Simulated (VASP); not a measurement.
# AlGa2N2 (I4/mmm) in VASP: a series of runs

Runs on AlGa2N2. Level: PBE. Tasks: relaxation of cell and atoms, single point.

Everything below comes from runs of VASP 6.6.1. Logs are shortened: lines on timing, memory, paths and dates and some standing lists are left out, and cuts for length are marked.

## (1) The cell of the first run

The structure is tetragonal, space group I4/mmm (No. 139). Conventional cell: a = 3.902 Å, b = 3.902 Å, c = 8.397 Å, α = 90.00°, β = 90.00°, γ = 90.00°. Within 4.0 Å of Al (site symmetry 4/mmm) lie 8 N at 2.87 Å and 10 Ga at 2.87 to 3.06 Å and 4 Al at 3.90 Å. Within 2.9 Å of Ga (site symmetry 4mm) lie 4 N at 2.10 Å and 1 Ga at 2.65 Å and 1 Al at 2.87 Å. N (site symmetry -4m2) has 4 Ga at 2.10 Å and 4 N at 2.76 Å and 4 Al at 2.87 Å within 2.9 Å.

The cell was generated, and may not be a known phase.

## (2) Relaxation of cell and atoms, PBE

INCAR reads:

```
SYSTEM = AlGa2N2
PREC     = Accurate       ! precision mode
ENCUT    = 600            ! plane-wave cutoff, eV
EDIFF    = 1E-6           ! SCF threshold, eV
ISMEAR   = 0              ! smearing method
SIGMA    = 0.1            ! smearing width, eV
LREAL    = .FALSE.        ! projectors in reciprocal space
LASPH    = .TRUE.         ! aspherical terms in the spheres
NELM     = 80             ! most SCF steps
ALGO     = Normal         ! electronic algorithm
ISIF     = 3              ! what is computed and relaxed
LWAVE    = .FALSE.        ! write WAVECAR
LCHARG   = .FALSE.        ! write CHGCAR
GGA      = PE             ! functional
IBRION   = 2              ! ionic algorithm
NSW      = 100            ! ionic steps
EDIFFG   = -0.01          ! ionic threshold
```

KPOINTS reads:

```
Automatic mesh
0
G
  14 14 14
  0 0 0
```

POSCAR reads:

```
AlGa2N2
1.0
   -1.9510928904      1.9510928904      4.1983109762
    1.9510928904     -1.9510928904      4.1983109762
    1.9510928904      1.9510928904     -4.1983109762
Al Ga N
1 2 2
Direct
    0.0000000000      0.0000000000      0.0000000000
    0.3421427943      0.3421427943      0.0000000000
    0.6578572057      0.6578572057      0.0000000000
    0.7500000000      0.2500000000      0.5000000000
    0.2500000000      0.7500000000      0.5000000000
```

Potentials or basis: VASP PAW PBE potentials, release 64 (Al, Ga_d, N).

Command:

```console
> cat potpaw_PBE.64/Al/POTCAR potpaw_PBE.64/Ga_d/POTCAR potpaw_PBE.64/N/POTCAR > POTCAR
> mpirun -np 1 vasp_std > vasp.out
```

OUTCAR:

```text
SYSTEM = AlGa2N2
   PREC = Accurate
   ENCUT = 600
   EDIFF = 1E-6
   ISMEAR = 0
   LREAL = .FALSE.
   LASPH = .TRUE.
   NELM = 80
   ISIF = 3
   GGA = PE
   IBRION = 2
   NSW = 100
   EDIFFG = -0.01

 ion  position               nearest neighbor table
   1  0.000  0.000  0.000-   2 2.87   3 2.87   3 3.06   2 3.06   3 3.06   3 3.06   3 3.06   2 3.06
                             2 3.06   2 3.06
   2  0.342  0.342  0.000-   4 2.10   5 2.10   5 2.10   4 2.10   3 2.65   1 2.87   1 3.06   1 3.06
                             1 3.06   1 3.06
   3  0.658  0.658  0.000-   5 2.10   4 2.10   4 2.10   5 2.10   2 2.65   1 2.87   1 3.06   1 3.06
                             1 3.06   1 3.06
   4  0.750  0.250  0.500-   2 2.10   3 2.10   2 2.10   3 2.10
   5  0.250  0.750  0.500-   2 2.10   3 2.10   2 2.10   3 2.10

  LATTYP: Found a body centered tetragonal cell.
 ALAT       =     3.9021857808
 C/A-ratio  =     2.1517740118

  Lattice vectors:

 A1 = (  -1.9510928904,   1.9510928904,   4.1983109762)
 A2 = (   1.9510928904,  -1.9510928904,   4.1983109762)
 A3 = (   1.9510928904,   1.9510928904,  -4.1983109762)

Analysis of symmetry for initial positions (statically):
=====================================================================
 Subroutine PRICEL returns:
 Original cell was already a primitive cell.

 Routine SETGRP: Setting up the symmetry group for a
 body centered tetragonal supercell.

 Subroutine GETGRP returns: Found 16 space group operations
 (whereof 16 operations were pure point group operations)
 out of a pool of 16 trial point group operations.

The static configuration has the point symmetry D_4h.

Analysis of symmetry for dynamics (positions and initial velocities):
=====================================================================
 Subroutine PRICEL returns:
 Original cell was already a primitive cell.

 Routine SETGRP: Setting up the symmetry group for a
 body centered tetragonal supercell.

 Subroutine GETGRP returns: Found 16 space group operations
 (whereof 16 operations were pure point group operations)
 out of a pool of 16 trial point group operations.

The dynamic configuration has the point symmetry D_4h.

 Subroutine INISYM returns: Found 16 space group operations
 (whereof 16 operations are pure point group operations),
 and found     1 'primitive' translations

----------------------------------------------------------------------------------------

                                     Primitive cell

  volume of cell :      63.9279

  direct lattice vectors                    reciprocal lattice vectors
    -1.951092890  1.951092890  4.198310976     0.000000000  0.256266630  0.119095513
     1.951092890 -1.951092890  4.198310976     0.256266630  0.000000000  0.119095513
     1.951092890  1.951092890 -4.198310976     0.256266630  0.256266630  0.000000000

  length of vectors
     5.023877187  5.023877187  5.023877187     0.282588618  0.282588618  0.362415744

  position of ions in fractional coordinates (direct lattice)
     0.000000000  0.000000000  0.000000000
     0.342142794  0.342142794  0.000000000
     0.657857206  0.657857206  0.000000000
     0.750000000  0.250000000  0.500000000
     0.250000000  0.750000000  0.500000000

  ion indices of the primitive-cell ions
   primitive index   ion index
                 1           1
                 2           2
                 3           3
                 4           4
                 5           5

----------------------------------------------------------------------------------------

 KPOINTS: Automatic mesh

Automatic generation of k-mesh.
 Grid dimensions read from file:
 generate k-points for:   14   14   14

 Generating k-lattice:

  Cartesian coordinates                     Fractional coordinates (reciprocal lattice)
     0.000000000  0.018304759  0.008506822     0.071428571  0.000000000  0.000000000
     0.018304759  0.000000000  0.008506822     0.000000000  0.071428571  0.000000000
     0.018304759  0.018304759  0.000000000     0.000000000  0.000000000  0.071428571

  Length of vectors
     0.020184901  0.020184901  0.025886839

  Shift w.r.t. Gamma in fractional coordinates (k-lattice)
     0.000000000  0.000000000  0.000000000

 Subroutine IBZKPT returns following result:
 ===========================================

 Found    244 irreducible k-points:

 Following reciprocal coordinates:
            Coordinates               Weight
  0.000000  0.000000  0.000000      1.000000
  0.071429  0.000000 -0.000000      8.000000
  0.142857  0.000000 -0.000000      8.000000
  0.214286 -0.000000  0.000000      8.000000
  0.285714  0.000000  0.000000      8.000000
  0.357143  0.000000 -0.000000      8.000000
[... 16 lines left out ...]
  0.214286  0.142857  0.000000     16.000000
  0.285714  0.142857  0.000000     16.000000
 [... further k-points ...]
   k-points           NKPTS =    244   k-points in BZ     NKDIM =    244   number of bands    NBANDS=     23
   number of dos      NEDOS =    301   number of ions     NIONS =      5
   total plane-waves  NPLWV =  64000
   dimension x,y,z NGX =    40 NGY =   40 NGZ =   40
   dimension x,y,z NGXF=    80 NGYF=   80 NGZF=   80
   ions per type =               1   2   2
   NGX,Y,Z   is equivalent  to a cutoff of  13.24, 13.24, 13.24 a.u.
   NGXF,Y,Z  is equivalent  to a cutoff of  26.47, 26.47, 26.47 a.u.
 SYSTEM =  AlGa2N2
   PREC   = accura    normal or accurate (medium, high low for compatibility)
   ISTART =      0    job   : 0-new  1-cont  2-samecut
   ICHARG =      2    charge: 1-file 2-atom 10-const
   ISPIN  =      1    spin polarized calculation?
   LNONCOLLINEAR =      F non collinear calculations
   LSORBIT =      F    spin-orbit coupling
   LASPH  =      T    aspherical Exc in radial PAW
   ENCUT  =  600.0 eV  44.10 Ry    6.64 a.u.  10.03 10.03 10.03*2*pi/ulx,y,z
   NELM   =     80;   NELMIN=  2; NELMDL= -5     # of ELM steps
   EDIFF  = 0.1E-05   stopping-criterion for ELM
   LREAL  =      F    real-space projection
   EDIFFG = -.1E-01   stopping-criterion for IOM
   NSW    =    100    number of steps for IOM
   IBRION =      2    ionic relax: 0-MD 1-quasi-New 2-CG
   NFREE  =      1    steps in history (QN), initial steepest desc. (CG)
   ISIF   =      3    stress and relaxation
   ISYM   =      2    0-nonsym 1-usesym 2-fastsym
   POTIM  = 0.5000    time-step for ionic-motion
   TEBEG  =    0.0;   TEEND  =   0.0 temperature during run
   PSTRESS=    0.0 pullay stress
   NELECT =      39.0000    total number of electrons
   NUPDOWN=      -1.0000    fix difference up-down
   EMIN   =  10.00;   EMAX   =-10.00  energy-range for DOS
   EFERMI =   0.00;   METHOD = LEGACY
   ISMEAR =     0;   SIGMA  =   0.10  broadening in eV -4-tet -1-fermi 0-gaus
   EFERMI_NEDOS =   21; number of points for ismear=-14 and -15
   IALGO  =     38    algorithm
   IMIX   =      4    mixing-type and parameters
     AMIX     =   0.40;   BMIX     =  1.00
     AMIX_MAG =   1.60;   BMIX_MAG =  1.00
  volume/ion in A,a.u.               =      12.79        86.28
  Fermi-wavevector in a.u.,A,eV,Ry     =   1.388458  2.623806 26.229539  1.927817
  Thomas-Fermi vector in A             =   2.512582
   LORBIT       =      0    0 simple, 1 ext, 2 COOP (PROOUT), +10 PAW based schemes
   GGA     = PE    functional components
   LHFCALC =     F    Hartree Fock is set to
   AEXX    =    0.0000 exact exchange contribution
   IVDW    =     0    specifies the selected vdW correction
   LEPSILON=     F    determine dielectric tensor
   LRPA    =     F    only Hartree local field effects (RPA)
 conjugate gradient relaxation of ions
 non-spin polarized calculation
 Gauss-broadening in eV      SIGMA  =   0.10
  energy-cutoff  :      600.00
  volume of cell :       63.93
 maximum number of plane-waves:      2160
   NGX = 21   NGY = 21   NGZ = 21

--------------------------------------- Ionic step        1  -------------------------------------------

 number of electron      38.9999996 magnetization

 Free energy of the ion-electron system (eV)
  ---------------------------------------------------
  ext. energy  EPLUGINS =         0.00000000
  ---------------------------------------------------
  free energy    TOTEN  =       -23.44276165 eV

  energy without entropy =      -23.42968402  energy(sigma->0) =      -23.43622284

------------------------ aborting loop because EDIFF is reached ----------------------------------------

  FORCE on cell =-STRESS in cart. coord.  units (eV):
  Direction    XX          YY          ZZ          XY          YZ          ZX
  --------------------------------------------------------------------------------------
  -------------------------------------------------------------------------------------
  Total        0.2292626      0.2292626     -0.2323953      0.0000000      0.0000000      0.0000000
  in kB        5.7458371      5.7458371     -5.8243489      0.0000000      0.0000000      0.0000000
  external PRESSURE =       1.8891084 kB  Pullay stress =       0.0000000 kB
[... 98 lines left out ...]
  FREE ENERGIE OF THE ION-ELECTRON SYSTEM (eV)
  ---------------------------------------------------
  free  energy   TOTEN  =       -23.4440154565 eV

  energy  without entropy=      -23.4314872043  energy(sigma->0) =      -23.43775133

[... ionic steps 4 to 7 ...]

--------------------------------------- Ionic step        8  -------------------------------------------

 number of electron      38.9999994 magnetization

------------------------ aborting loop because EDIFF is reached ----------------------------------------
[... 73 lines left out ...]
--------------------------------------- Ionic step       10  -------------------------------------------

 number of electron      38.9999993 magnetization

 Free energy of the ion-electron system (eV)
  ---------------------------------------------------
  ext. energy  EPLUGINS =         0.00000000
  ---------------------------------------------------
  free energy    TOTEN  =       -23.44470284 eV

  energy without entropy =      -23.43280840  energy(sigma->0) =      -23.43875562

 E-fermi :   6.3388     XC(G=0): -11.3705

 val. band max:        6.3382462672   @ k =  -0.2143   0.2857   0.1429
 cond. band min:       6.3442645815   @ k =   0.0714   0.0000  -0.0000
 fundamental gap:      0.0060183142
 Fermi energy:         6.3387930365

 k-point     1 :       0.0000    0.0000    0.0000
  band No.  band energies     occupation
      1      -9.7460      2.00000
      2      -8.7558      2.00000
      3      -7.8943      2.00000
      4      -7.8756      2.00000
      5      -7.8756      2.00000
      6      -7.8591      2.00000
[... 613 lines left out ...]
     22       9.2910      0.00000
     23      10.2589      0.00000

 [... further k-points ...]

------------------------ aborting loop because EDIFF is reached ----------------------------------------

  FORCE on cell =-STRESS in cart. coord.  units (eV):
  Direction    XX          YY          ZZ          XY          YZ          ZX
  --------------------------------------------------------------------------------------
  -------------------------------------------------------------------------------------
  Total       -0.0236517     -0.0236517      0.0218196      0.0000000      0.0000000     -0.0000000
  in kB       -0.5938026     -0.5938026      0.5478054      0.0000000      0.0000000     -0.0000000
  external PRESSURE =      -0.2132666 kB  Pullay stress =       0.0000000 kB
[... 20 lines left out ...]
  FREE ENERGIE OF THE ION-ELECTRON SYSTEM (eV)
  ---------------------------------------------------
  free  energy   TOTEN  =       -23.4447028390 eV

  energy  without entropy=      -23.4328084022  energy(sigma->0) =      -23.43875562

 reached required accuracy - stopping structural energy minimisation
```

Wall time 78 min (1 thread of Intel Xeon 8259CL, shared host); peak memory 0.58 GiB.

Results:

```yaml
Free_energy: -23.4447 eV
Relaxed_volume: 12.76 Å³/atom
Relaxed_cell: a = 4.996 Å, b = 4.996 Å, c = 4.996 Å, α = 133.82°, β = 133.82°, γ = 67.36°
Space_group_after_relaxing_to_0.1_Å: I4/mmm (No. 139)
Energy_gained_by_relaxing: 0.4 meV/atom
Ionic_steps: 10
Pressure_after_relaxing: 0.0 GPa
Band_gap_on_the_k_mesh: zero (an odd number of electrons rules out a gap without spin polarisation)
```

Stress tensor (GPa, compression positive):
```
-0.06  0.00  0.00
 0.00 -0.06  0.00
 0.00  0.00  0.05
```

The path:
| step | energy change (eV) | largest force (eV/Å) | pressure (GPa) | volume (Å³) |
| --- | --- | --- | --- | --- |
| 1 | 0.0000 | 0.0206 | 0.19 | 63.93 |
| 2 | -0.0011 | 0.0014 | -0.24 | 64.07 |
| 3 | -0.0013 | 0.0114 | -0.39 | 64.13 |
| 4 | -0.0019 | 0.0066 | -0.03 | 63.88 |
| 5 | -0.0019 | 0.0164 | 0.21 | 63.74 |
| 6 | -0.0019 | 0.0118 | 0.02 | 63.81 |
| 7 | -0.0019 | 0.0136 | 0.14 | 63.78 |
| 8 | -0.0019 | 0.0125 | 0.06 | 63.80 |
| 9 | -0.0019 | 0.0134 | 0.12 | 63.79 |
| 10 | -0.0019 | 0.0015 | -0.02 | 63.82 |

Final structure:
```yaml
crystal:
  lattice:
    - [-1.95905, 1.95905, 4.15700]
    - [1.95905, -1.95905, 4.15700]
    - [1.95905, 1.95905, -4.15700]
  atoms:
    - { symbol: Al, position: [0.00000, 0.00000, 0.00000] }
    - { symbol: Ga, position: [0.34239, 0.34239, 0.00000] }
    - { symbol: Ga, position: [0.65761, 0.65761, 0.00000] }
    - { symbol: N, position: [0.75000, 0.25000, 0.50000] }
    - { symbol: N, position: [0.25000, 0.75000, 0.50000] }
```

## (3) Single point, PBE

INCAR reads:

```
  PREC = Accurate
  ENCUT = 520
  EDIFF = 1E-7
  ISMEAR = 0
  SIGMA = 0.1
  LREAL = False
  LASPH = True
  NELM = 80
  ALGO = Normal
  ISIF = 2
  LWAVE = False
  LCHARG = False
  GGA = PE
  NBANDS = 28
```

KPOINTS reads:

```
Automatic mesh
0
Gamma
  8 8 8
```

POSCAR is that of step 2.

Potentials or basis: VASP PAW PBE potentials, release 64 (Al, Ga_d, N).

Command:

```console
> cat potpaw_PBE.64/Al/POTCAR potpaw_PBE.64/Ga_d/POTCAR potpaw_PBE.64/N/POTCAR > POTCAR
> mpirun -np 1 vasp_std > vasp.out
```

Wall time 6.3 min (1 thread of Intel Xeon 8259CL, shared host); peak memory 0.26 GiB.

Results (log left out):

| Item | Value |
| --- | --- |
| Free energy | -23.4418 eV |
| Pressure | 0.3 GPa |
| Largest force | 0.034 eV/Å |
| Band gap on the k mesh | zero (an odd number of electrons rules out a gap without spin polarisation) |

Forces in eV/Å, atoms in the order of the input:
```
Al   0.000  0.000  0.000
Ga   0.000  0.000  0.034
Ga   0.000  0.000 -0.034
N    0.000  0.000  0.000
N    0.000  0.000  0.000
```

Stress tensor (GPa, compression positive):
```
0.36 0.00 0.00
0.00 0.36 0.00
0.00 0.00 0.05
```

Levels at points of the mesh, in eV from the Fermi level:
```
           k point  band 16  band 17  band 18  band 19  band 20  band 21  band 22  band 23
(0.00, 0.00, 0.00)    -4.87    -1.53    -1.06    -1.06     0.02     0.96     1.68     1.68
(0.50, 0.00, 0.00)    -3.87    -3.39    -3.24    -0.34     0.16     4.12     4.25     4.65
(0.50, 0.50, 0.00)    -3.58    -2.74    -0.31     0.12     0.31     0.33     2.47     3.60
(0.50, 0.50, 0.50)    -1.54    -0.91    -0.91    -0.86     0.92     1.03     4.09     4.09
```

The gap in the log of VASP goes by the Fermi energy; the results here count the filled bands.